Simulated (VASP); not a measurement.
A run of VASP 6.6.1 is set up as follows.

File INCAR:

```
SYSTEM = ZrB
ALGO     = Normal         ! electronic algorithm
EDIFF    = 1E-6           ! SCF threshold, eV
ENCUT    = 500            ! plane-wave cutoff, eV
GGA      = PE             ! functional
GGA_COMPAT= .False.      
ISIF     = 2              ! what is computed and relaxed
ISMEAR   = -1             ! smearing method
LASPH    = .True.         ! aspherical terms in the spheres
LCHARG   = .False.        ! write CHGCAR
LREAL    = .False.        ! projectors in reciprocal space
LWAVE    = .False.        ! write WAVECAR
NBANDS   = 14             ! bands
NELM     = 120            ! most SCF steps
PREC     = Accurate       ! precision mode
SIGMA    = 0.1            ! smearing width, eV
```

The input KPOINTS:

```
k-points
0
Gamma
  9 9 9
  0 0 0
```

POSCAR

```
ZrB
1.0
    0.0000000000      2.4524304437      2.4524304437
    2.4524304437      0.0000000000      2.4524304437
    2.4524304437      2.4524304437      0.0000000000
Zr B
1 1
Direct
    0.0000000000      0.0000000000      0.0000000000
    0.5000000000      0.5000000000      0.5000000000
```

Potentials or basis: VASP PAW PBE potentials, release 64 (Zr_sv, B).

The run is started by

```console
$ cat potpaw_PBE.64/Zr_sv/POTCAR potpaw_PBE.64/B/POTCAR > POTCAR
$ mpirun -np 1 vasp_std > vasp.out
```

Question: Predict the pressure.

Answer: 0.1 GPa.

The PBE single point behind this (2 atoms in its input) took 15 s of wall time on one MPI rank of Intel Xeon Platinum 8488C (Sapphire Rapids). The host was shared with other jobs, which can slow a run.
